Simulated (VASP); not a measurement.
# Hf (Im-3m) in VASP: notebook, part 2 of 2

VASP 6.6.1.

### 4 Relaxation of cell and atoms, PBEsol

Contents of INCAR:

```
SYSTEM = Hf
PREC     = Accurate       ! precision mode
ENCUT    = 600            ! plane-wave cutoff, eV
EDIFF    = 1E-6           ! SCF threshold, eV
ISMEAR   = 0              ! smearing method
SIGMA    = 0.1            ! smearing width, eV
LREAL    = .FALSE.        ! projectors in reciprocal space
LASPH    = .TRUE.         ! aspherical terms in the spheres
NELM     = 100            ! most SCF steps
ALGO     = Normal         ! electronic algorithm
ISIF     = 3              ! what is computed and relaxed
LWAVE    = .FALSE.        ! write WAVECAR
LCHARG   = .FALSE.        ! write CHGCAR
GGA      = PS             ! functional
IBRION   = 2              ! ionic algorithm
NSW      = 80             ! ionic steps
EDIFFG   = -0.01          ! ionic threshold
```

Contents of KPOINTS:

```
regular mesh
0
G
  16 16 16
  0 0 0
```

Contents of POSCAR:

```
Hf
1.0
   -1.7475627138      1.7475627138      1.7475627138
    1.7475627138     -1.7475627138      1.7475627138
    1.7475627138      1.7475627138     -1.7475627138
Hf
1
Direct
    0.0000000000      0.0000000000      0.0000000000
```

Potentials or basis: VASP PAW PBE potentials, release 64 (Hf_pv).

The run is started by

```console
cat potpaw_PBE.64/Hf_pv/POTCAR > POTCAR
mpirun -np 1 vasp_std > vasp.out
```

OUTCAR:

```text
SYSTEM = Hf
   PREC = Accurate
   ENCUT = 600
   EDIFF = 1E-6
   ISMEAR = 0
   LREAL = .FALSE.
   LASPH = .TRUE.
   NELM = 100
   ISIF = 3
   GGA = PS
   IBRION = 2
   NSW = 80
   EDIFFG = -0.01

 ion  position               nearest neighbor table
   1  0.000  0.000  0.000-

  LATTYP: Found a body centered cubic cell.
 ALAT       =     3.4951254276

  Lattice vectors:

 A1 = (  -1.7475627138,   1.7475627138,   1.7475627138)
 A2 = (   1.7475627138,  -1.7475627138,   1.7475627138)
 A3 = (   1.7475627138,   1.7475627138,  -1.7475627138)

Analysis of symmetry for initial positions (statically):
=====================================================================
 Subroutine PRICEL returns:
[... 248 lines left out ...]
  free energy    TOTEN  =       -10.34021697 eV

  energy without entropy =      -10.33294993  energy(sigma->0) =      -10.33658345

 E-fermi :   4.7754     XC(G=0): -11.6352

 val. band max:        4.7723118187   @ k =   0.3125   0.1875   0.1250
 cond. band min:       4.7777042264   @ k =   0.5000   0.5000   0.1250
 fundamental gap:      0.0053924077
 Fermi energy:         4.7754440147

 k-point     1 :       0.0000    0.0000    0.0000
  band No.  band energies     occupation
      1     -24.7969      2.00000
      2     -24.7969      2.00000
      3     -24.7969      2.00000
      4      -2.4368      2.00000
      5       6.3254      0.00000
      6       6.3254      0.00000
      7       6.3254      0.00000
      8       9.2770      0.00000
      9       9.2770      0.00000
[... 265 lines left out ...]
 k-point    24 :       0.2500    0.1875    0.0000
  band No.  band energies     occupation
      1     -25.5699      2.00000
      2     -25.1156      2.00000
      3     -24.8814      2.00000
      4       1.5743      2.00000
      5       4.2578      2.00000
      6       4.8011      0.71695
      7       8.6623      0.00000
      8      10.0797      0.00000
      9      11.6201      0.00000

 [... further k-points ...]
[... 5 lines left out ...]
  --------------------------------------------------------------------------------------
  -------------------------------------------------------------------------------------
  Total        0.0003665      0.0003665      0.0003665     -0.0000000     -0.0000000     -0.0000000
  in kB        0.0276801      0.0276801      0.0276801     -0.0000000     -0.0000000     -0.0000000
  external PRESSURE =       0.0276801 kB  Pullay stress =       0.0000000 kB
[... 16 lines left out ...]
  FREE ENERGIE OF THE ION-ELECTRON SYSTEM (eV)
  ---------------------------------------------------
  free  energy   TOTEN  =       -10.3402169749 eV

  energy  without entropy=      -10.3329499327  energy(sigma->0) =      -10.33658345

 reached required accuracy - stopping structural energy minimisation
```

OSZICAR:

```text
N       E                     dE             d eps       ncg     rms          rms(c)
DAV:   1     0.715482999455E+01    0.71548E+01   -0.65397E+03  2634   0.116E+03
DAV:   2    -0.103938396954E+02   -0.17549E+02   -0.17085E+02  4019   0.141E+02
DAV:   3    -0.106834958657E+02   -0.28966E+00   -0.28229E+00  3025   0.130E+01
[... 19 lines left out ...]
DAV:   2    -0.103406638838E+02    0.14882E-02   -0.19981E-03  2620   0.430E-01    0.148E-01
DAV:   3    -0.103402230975E+02    0.44079E-03   -0.14056E-03  2653   0.317E-01    0.778E-02
DAV:   4    -0.103402204097E+02    0.26878E-05   -0.11826E-05  3032   0.374E-02    0.525E-02
DAV:   5    -0.103402170198E+02    0.33899E-05   -0.53125E-06  3135   0.143E-02    0.571E-03
DAV:   6    -0.103402169749E+02    0.44835E-07   -0.92570E-08  1341   0.266E-03
   3 F= -.10340217E+02 E0= -.10336583E+02  d E =-.277141E-03
```

Wall time 56 s (1 thread of Intel Xeon 8259CL, shared host); peak memory 0.17 GiB.

Results:

```
Free energy                            : -10.3402 eV
Relaxed volume                         : 21.22 Å³/atom
Relaxed cell                           : a = 3.021 Å, b = 3.021 Å, c = 3.021 Å, α = 109.47°, β = 109.47°, γ = 109.47°
Space group after relaxing (to 0.05 Å) : Im-3m (No. 229)
Energy gained by relaxing              : 0.3 meV/atom
Ionic steps                            : 3
Pressure after relaxing                : 0.0 GPa
Band gap on the k mesh                 : zero (band 5 reaches 6.33 eV, above the bottom of band 6 at 3.97 eV)
```

The path:
```
step  energy change (eV)  largest force (eV/Å)  pressure (GPa)  volume (Å³)
   1              0.0000                0.0000           -0.66        21.35
   2              0.0000                0.0000            0.73        21.08
   3             -0.0003                0.0000            0.00        21.22
```

Final structure:
```cif
data_structure
_symmetry_space_group_name_H-M 'P 1'
_symmetry_Int_Tables_number 1
_cell_length_a 3.0206
_cell_length_b 3.0206
_cell_length_c 3.0206
_cell_angle_alpha 109.471
_cell_angle_beta 109.471
_cell_angle_gamma 109.471
_cell_volume 21.22
loop_
_atom_site_label
_atom_site_type_symbol
_atom_site_fract_x
_atom_site_fract_y
_atom_site_fract_z
_atom_site_occupancy
Hf1 Hf 0.00000 0.00000 0.00000 1
```

Levels at points of the mesh, in eV from the Fermi level:
```
           k point  band 2  band 3  band 4  band 5  band 6  band 7  band 8  band 9
(0.00, 0.00, 0.00)  -29.57  -29.57   -7.21    1.55    1.55    1.55    4.50    4.50
(0.50, 0.00, 0.00)  -29.89  -29.58   -3.55   -0.60    1.31    4.35    5.42    8.10
(0.50, 0.50, 0.50)  -30.26  -30.26   -2.80   -2.80    7.19    7.19    7.19    7.66
```

Caveat: the PAW data sets were made with another functional, which shifts forces and pressure a little; spin-orbit coupling is left out, which moves the levels of the heavy elements.

### 5 Summary

| task | cell | k mesh | cutoff (eV) | gap on the mesh (eV) | pressure (GPa) |
| --- | --- | --- | --- | --- | --- |
| single point | a = 3.027 Å, angles 109.5°, 1 atom | 8 × 8 × 8 | 520 | none | -0.5 |
| single point | a = 3.023 Å, angles 109.5°, 1 atom | 16 × 16 × 16 | 520 | none | -0.3 |
| relaxation of cell and atoms | relaxed from a = 3.027 Å, angles 109.5°, 1 atom | 16 × 16 × 16 | 600 | none | 0.0 |

Alike in all rows: level PBEsol; potentials or basis VASP PAW PBE potentials, release 64 (Hf_pv); no spin polarisation; smearing gaussian 0.1 eV.

Caveats: the PAW data sets were made with another functional, which shifts forces and pressure a little; spin-orbit coupling is left out, which moves the levels of the heavy elements.

Total energies depend on the potentials used, so only differences within one code and one set of settings carry meaning.
